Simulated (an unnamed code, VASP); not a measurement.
## Ti: VASP and the unnamed code over several settings

```xyz
2
Lattice="2.9500 0.0000 0.0000 -1.4750 2.5548 0.0000 0.0000 0.0000 4.6800" Properties=species:S:1:pos:R:3 pbc="T T T"
Ti    1.4750    0.8516    3.5100
Ti    0.0000    1.7032    1.1700
```

Single points on this cell with VASP 6.6.1 and the unnamed code. Each row is one pair of runs. Alike in all rows: spin: off; k mesh: 5 × 5 × 3; smearing: fermi-dirac, width 0.05 eV; VASP's potentials, cutoff: VASP PAW PBE potentials, release 64 (Ti_sv), 520 eV.

| level | unnamed code's potentials, cutoff | gap on the k mesh at the Fermi level (eV), VASP | gap on the k mesh at the Fermi level (eV), the unnamed code | pressure (GPa), VASP | pressure (GPa), the unnamed code |
| --- | --- | --- | --- | --- | --- |
| r2SCAN50 | unnamed-code PAW, 500 eV | none | none | -5.8 | -4.9 |
| B3LYP | unnamed-code PAW, 420 eV | none | none | -2.2 | -1.8 |
| PBEsol-based global hybrid | unnamed-code PAW, 420 eV | none | ? | -7.7 | ? |

Fill in what the unnamed code gave in row 3.

gap on the k mesh at the Fermi level (eV): none; pressure (GPa): -7.1.

A gap of «none» marks a metal or a gap that the smearing closes.

The k mesh is coarse, so the values compare programs but aren't converged.

The unnamed code was a development build.
